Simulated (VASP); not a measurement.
# SnO2 (Cm) in VASP: single point with LDA

Aim: the single point of SnO2 with LDA.

Program: VASP 6.6.1. These are calculated values, not measurements. Logs are shortened: lines on timing, memory, paths and dates and some standing lists are left out, and cuts for length are marked.

### 1 The cell of the first run

Symmetry: Cm, No. 8, monoclinic system. Conventional cell: a = 10.928 Å, b = 3.972 Å, c = 3.972 Å, α = 90.00°, β = 111.32°, γ = 90.00°. Within 2.5 Å of Sn (site symmetry m) lie 6 O at 1.86 to 2.17 Å. Sn (site symmetry m) has 6 O at 2.04 to 2.20 Å within 2.7 Å. O (site symmetry m) has 3 Sn at 1.86 to 2.20 Å and 1 O at 2.51 Å within 2.6 Å. Within 2.8 Å of O (site symmetry m) lie 3 Sn at 2.04 to 2.07 Å and 2 O at 2.51 to 2.74 Å. Within 2.7 Å of O (site symmetry m) lie 3 Sn at 2.04 to 2.07 Å and 2 O at 2.54 Å. Within 2.7 Å of O (site symmetry m) lie 3 Sn at 2.04 to 2.07 Å and 2 O at 2.54 Å.

### 2 Single point, LDA (atom 3 (O) moved -0.200 Å towards its neighbour atom 4 (O) at 2.543 Å)

The input, INCAR:

```
PREC     = Accurate       # precision mode
ENCUT    = 520            # plane-wave cutoff, eV
EDIFF    = 1E-6           # SCF threshold, eV
ISMEAR   = 0              # smearing method
SIGMA    = 0.05           # smearing width, eV
LREAL    = False          # projectors in reciprocal space
LASPH    = True           # aspherical terms in the spheres
NELM     = 60             # most SCF steps
ALGO     = Normal         # electronic algorithm
ISIF     = 2              # what is computed and relaxed
LWAVE    = False          # write WAVECAR
LCHARG   = False          # write CHGCAR
GGA      = CA             # functional
NBANDS   = 35             # bands
```

The input, KPOINTS:

```
regular mesh
0
Gamma
  10 10 10
```

The input, POSCAR:

```
SnO2
1.0
   -1.9861130355      1.9861130355      5.0901677926
    1.9861130355     -1.9861130355      5.0901677926
    1.9861130355      1.9861130355     -5.0901677926
Sn O
2 4
Direct
    0.7500000000      0.2500000000      0.5000000000
    0.0000000000      0.0000000000      0.0000000000
    0.7847283405      0.8240516194      0.0393232789
    0.9530024164      0.4530024164      0.5000000000
    0.2030024164      0.2030024164      0.0000000000
    0.5469975836      0.0469975836      0.5000000000
```

Potentials or basis: VASP PAW LDA potentials, release 64 (Sn_d, O).

Started as:

```bash
> cat potpaw_LDA.64/Sn_d/POTCAR potpaw_LDA.64/O/POTCAR > POTCAR
> mpirun -np 1 vasp_std > vasp.out
```

OUTCAR:

```text
PREC = Accurate
   ENCUT = 520
   EDIFF = 1E-6
   ISMEAR = 0
   LREAL = False
   LASPH = True
   NELM = 60
   ISIF = 2
   GGA = CA

 ion  position               nearest neighbor table
   1  0.750  0.250  0.500-   3 1.86   5 2.04   5 2.04   6 2.07   4 2.07   3 2.17   2 3.23   2 3.23
                             2 3.23   2 3.23
   2  0.000  0.000  0.000-   6 2.04   4 2.04   6 2.04   4 2.04   5 2.07   3 2.20   1 3.23   1 3.23
                             1 3.23   1 3.23
   3  0.785  0.824  0.039-   1 1.86   1 2.17   2 2.20
   4  0.953  0.453  0.500-   2 2.04   2 2.04   1 2.07
   5  0.203  0.203  0.000-   1 2.04   1 2.04   2 2.07
   6  0.547  0.047  0.500-   2 2.04   2 2.04   1 2.07

  LATTYP: Found a body centered tetragonal cell.
 ALAT       =     3.9722260710
 C/A-ratio  =     2.5628792026

  Lattice vectors:

 A1 = (  -1.9861130355,   1.9861130355,   5.0901677926)
 A2 = (   1.9861130355,  -1.9861130355,   5.0901677926)
 A3 = (   1.9861130355,   1.9861130355,  -5.0901677926)

Analysis of symmetry for initial positions (statically):
=====================================================================
 Subroutine PRICEL returns:
 Original cell was already a primitive cell.

 Routine SETGRP: Setting up the symmetry group for a
 body centered tetragonal supercell.

 Subroutine GETGRP returns: Found  2 space group operations
 (whereof  2 operations were pure point group operations)
 out of a pool of 16 trial point group operations.

The static configuration has the point symmetry C_1h.

Analysis of symmetry for dynamics (positions and initial velocities):
=====================================================================
 Subroutine PRICEL returns:
 Original cell was already a primitive cell.

 Routine SETGRP: Setting up the symmetry group for a
 body centered tetragonal supercell.

 Subroutine GETGRP returns: Found  2 space group operations
 (whereof  2 operations were pure point group operations)
 out of a pool of 16 trial point group operations.

The dynamic configuration has the point symmetry C_1h.

 Subroutine INISYM returns: Found  2 space group operations
 (whereof  2 operations are pure point group operations),
 and found     1 'primitive' translations

----------------------------------------------------------------------------------------

                                     Primitive cell

  volume of cell :      80.3156

  direct lattice vectors                    reciprocal lattice vectors
    -1.986113036  1.986113036  5.090167793     0.000000000  0.251748008  0.098228589
     1.986113036 -1.986113036  5.090167793     0.251748008  0.000000000  0.098228589
     1.986113036  1.986113036 -5.090167793     0.251748008  0.251748008  0.000000000

  length of vectors
     5.813699178  5.813699178  5.813699178     0.270233076  0.270233076  0.356025447

  position of ions in fractional coordinates (direct lattice)
     0.750000000  0.250000000  0.500000000
     0.000000000  0.000000000  0.000000000
     0.784728341  0.824051619  0.039323279
     0.953002416  0.453002416  0.500000000
     0.203002416  0.203002416  0.000000000
     0.546997584  0.046997584  0.500000000

  ion indices of the primitive-cell ions
   primitive index   ion index
                 1           1
                 2           2
                 3           3
                 4           4
                 5           5
                 6           6

----------------------------------------------------------------------------------------

 KPOINTS: regular mesh

Automatic generation of k-mesh.
 Grid dimensions read from file:
 generate k-points for:   10   10   10

 Generating k-lattice:

  Cartesian coordinates                     Fractional coordinates (reciprocal lattice)
     0.000000000  0.025174801  0.009822859     0.100000000  0.000000000  0.000000000
     0.025174801  0.000000000  0.009822859     0.000000000  0.100000000  0.000000000
     0.025174801  0.025174801  0.000000000     0.000000000  0.000000000  0.100000000

  Length of vectors
     0.027023308  0.027023308  0.035602545

  Shift w.r.t. Gamma in fractional coordinates (k-lattice)
     0.000000000  0.000000000  0.000000000

 Subroutine IBZKPT returns following result:
 ===========================================

 Found    282 irreducible k-points:

 Following reciprocal coordinates:
            Coordinates               Weight
  0.000000  0.000000  0.000000      1.000000
  0.100000 -0.000000  0.000000      4.000000
 -0.000000  0.100000  0.000000      2.000000
  0.100000 -0.000000 -0.100000      2.000000
  0.200000 -0.000000  0.000000      4.000000
 -0.000000  0.200000  0.000000      2.000000
[... 16 lines left out ...]
  0.300000  0.100000 -0.000000      4.000000
  0.000000  0.400000 -0.100000      4.000000
 [... further k-points ...]
   k-points           NKPTS =    282   k-points in BZ     NKDIM =    282   number of bands    NBANDS=     35
   number of dos      NEDOS =    301   number of ions     NIONS =      6
   total plane-waves  NPLWV = 110592
   dimension x,y,z NGX =    48 NGY =   48 NGZ =   48
   dimension x,y,z NGXF=    96 NGYF=   96 NGZF=   96
   ions per type =               2   4
   NGX,Y,Z   is equivalent  to a cutoff of  13.73, 13.73, 13.73 a.u.
   NGXF,Y,Z  is equivalent  to a cutoff of  27.45, 27.45, 27.45 a.u.
 SYSTEM =  unknown system
   PREC   = accura    normal or accurate (medium, high low for compatibility)
   ISTART =      0    job   : 0-new  1-cont  2-samecut
   ICHARG =      2    charge: 1-file 2-atom 10-const
   ISPIN  =      1    spin polarized calculation?
   LNONCOLLINEAR =      F non collinear calculations
   LSORBIT =      F    spin-orbit coupling
   LASPH  =      T    aspherical Exc in radial PAW
   ENCUT  =  520.0 eV  38.22 Ry    6.18 a.u.  10.81 10.81 10.81*2*pi/ulx,y,z
   NELM   =     60;   NELMIN=  2; NELMDL= -5     # of ELM steps
   EDIFF  = 0.1E-05   stopping-criterion for ELM
   LREAL  =      F    real-space projection
   EDIFFG = 0.1E-04   stopping-criterion for IOM
   NSW    =      0    number of steps for IOM
   IBRION =     -1    ionic relax: 0-MD 1-quasi-New 2-CG
   NFREE  =      0    steps in history (QN), initial steepest desc. (CG)
   ISIF   =      2    stress and relaxation
   ISYM   =      2    0-nonsym 1-usesym 2-fastsym
   POTIM  = 0.5000    time-step for ionic-motion
   TEBEG  =    0.0;   TEEND  =   0.0 temperature during run
   PSTRESS=    0.0 pullay stress
   NELECT =      52.0000    total number of electrons
   NUPDOWN=      -1.0000    fix difference up-down
   EMIN   =  10.00;   EMAX   =-10.00  energy-range for DOS
   EFERMI =   0.00;   METHOD = LEGACY
   ISMEAR =     0;   SIGMA  =   0.05  broadening in eV -4-tet -1-fermi 0-gaus
   EFERMI_NEDOS =   21; number of points for ismear=-14 and -15
   IALGO  =     38    algorithm
   IMIX   =      4    mixing-type and parameters
     AMIX     =   0.40;   BMIX     =  1.00
     AMIX_MAG =   1.60;   BMIX_MAG =  1.00
  volume/ion in A,a.u.               =      13.39        90.33
  Fermi-wavevector in a.u.,A,eV,Ry     =   1.416259  2.676341 27.290414  2.005789
  Thomas-Fermi vector in A             =   2.537612
   LORBIT       =      0    0 simple, 1 ext, 2 COOP (PROOUT), +10 PAW based schemes
   GGA     = CA    functional components
   LHFCALC =     F    Hartree Fock is set to
   AEXX    =    0.0000 exact exchange contribution
   IVDW    =     0    specifies the selected vdW correction
   LEPSILON=     F    determine dielectric tensor
   LRPA    =     F    only Hartree local field effects (RPA)
 non-spin polarized calculation
 Gauss-broadening in eV      SIGMA  =   0.05
  energy-cutoff  :      520.00
  volume of cell :       80.32
 maximum number of plane-waves:      2202
 NGX is ok and might be reduce to    48

 number of electron      52.0000004 magnetization

 Free energy of the ion-electron system (eV)
  ---------------------------------------------------
  ext. energy  EPLUGINS =         0.00000000
  ---------------------------------------------------
  free energy    TOTEN  =       -41.27826358 eV

  energy without entropy =      -41.27826358  energy(sigma->0) =      -41.27826358

 E-fermi :   4.3193     XC(G=0): -10.9775

 val. band max:        4.1183703502   @ k =   0.3000   0.3000   0.2000
 cond. band min:       5.5849841165   @ k =   0.0000   0.0000   0.0000
 fundamental gap:      1.4666137663
 Fermi energy:         4.3193184545

 k-point     1 :       0.0000    0.0000    0.0000
  band No.  band energies     occupation
      1     -16.4554      2.00000
      2     -16.4133      2.00000
      3     -16.2750      2.00000
      4     -15.6033      2.00000
      5     -15.5928      2.00000
      6     -15.5917      2.00000
[... 27 lines left out ...]
     34      16.1705      0.00000
     35      16.5019      0.00000

 k-point     2 :       0.1000   -0.0000    0.0000
  band No.  band energies     occupation
      1     -16.4675      2.00000
      2     -16.3838      2.00000
      3     -16.2455      2.00000
      4     -15.6253      2.00000
      5     -15.5935      2.00000
      6     -15.5726      2.00000
[... 27 lines left out ...]
     34      15.8615      0.00000
     35      16.4286      0.00000

 k-point     3 :      -0.0000    0.1000    0.0000
  band No.  band energies     occupation
      1     -16.4520      2.00000
      2     -16.3657      2.00000
      3     -16.2689      2.00000
      4     -15.6284      2.00000
      5     -15.5931      2.00000
      6     -15.5726      2.00000
[... 27 lines left out ...]
     34      15.8962      0.00000
     35      16.2326      0.00000
[... 723 lines left out ...]
 k-point    23 :       0.3000    0.1000   -0.0000
  band No.  band energies     occupation
      1     -16.4680      2.00000
      2     -16.2588      2.00000
      3     -16.0380      2.00000
      4     -15.6734      2.00000
      5     -15.6034      2.00000
      6     -15.5199      2.00000
[... 27 lines left out ...]
     34      15.6415      0.00000
     35      16.0436      0.00000

 k-point    24 :       0.0000    0.4000   -0.1000
  band No.  band energies     occupation
      1     -16.4066      2.00000
      2     -16.2021      2.00000
      3     -16.0809      2.00000
      4     -15.6939      2.00000
      5     -15.6075      2.00000
      6     -15.5167      2.00000
[... 27 lines left out ...]
     34      15.3255      0.00000
     35      15.8501      0.00000

 [... further k-points ...]
[... 5 lines left out ...]
  --------------------------------------------------------------------------------------
  -------------------------------------------------------------------------------------
  Total        3.4454184      0.3527616     -0.7867904      0.0000000      0.0000000     -0.0142100
  in kB       68.7309802      7.0370695    -15.6953009      0.0000000      0.0000000     -0.2834690
  external PRESSURE =      20.0242496 kB  Pullay stress =       0.0000000 kB

 VOLUME and BASIS-vectors are now :
 -----------------------------------------------------------------------------
  energy-cutoff  :      520.00
  volume of cell :       80.32
      direct lattice vectors                 reciprocal lattice vectors
    -1.986113036  1.986113036  5.090167793     0.000000000  0.251748008  0.098228589
     1.986113036 -1.986113036  5.090167793     0.251748008  0.000000000  0.098228589
     1.986113036  1.986113036 -5.090167793     0.251748008  0.251748008  0.000000000

 POSITION                                       TOTAL-FORCE (eV/Angst)
 -----------------------------------------------------------------------------------
     -0.00000      1.98611      2.54508         3.414615     -0.000000     -0.654027
      0.00000      0.00000      0.00000         0.097522     -0.000000     -0.405748
      0.15620      0.00000      7.98880        -4.831170      0.000000      1.696947
     -0.00000      1.98611      4.61172         0.868599     -0.000000     -0.147026
      0.00000      0.00000      2.06663         0.371497     -0.000000     -0.075772
      0.00000      1.98611      0.47845         0.078937     -0.000000     -0.414374
 -----------------------------------------------------------------------------------
    total drift:                               -0.000539      0.000001      0.000132

  FREE ENERGIE OF THE ION-ELECTRON SYSTEM (eV)
  ---------------------------------------------------
  free  energy   TOTEN  =       -41.2782635784 eV

  energy  without entropy=      -41.2782635783  energy(sigma->0) =      -41.27826358
```

Wall time 18 min (1 thread of Intel Xeon Platinum 8488C (Sapphire Rapids), shared host); peak memory 0.7 GiB.

Results:

| Property | Result |
| --- | --- |
| Free energy | -41.2783 eV |
| Pressure | 2.0 GPa |
| Largest force | 5.121 eV/Å |
| Band gap on the k mesh | 1.47 eV (least direct gap 1.99 eV) |

Forces in eV/Å, atoms in the order of the input:
```
Sn   3.415  0.000 -0.654
Sn   0.098  0.000 -0.406
O   -4.831  0.000  1.697
O    0.869  0.000 -0.147
O    0.371  0.000 -0.076
O    0.079  0.000 -0.414
```

Caveat: the cell differs from its parent crystal (atom 3 (O) moved -0.200 Å towards its neighbour atom 4 (O) at 2.543 Å); the stress differs along the axes, from -2 to 7 GPa; spin-orbit coupling is left out, which moves the levels of the heavy elements; forces of over 1 eV/Å act on the atoms, so gaps and moduli don't describe the material at rest. A k mesh can miss the band edges.
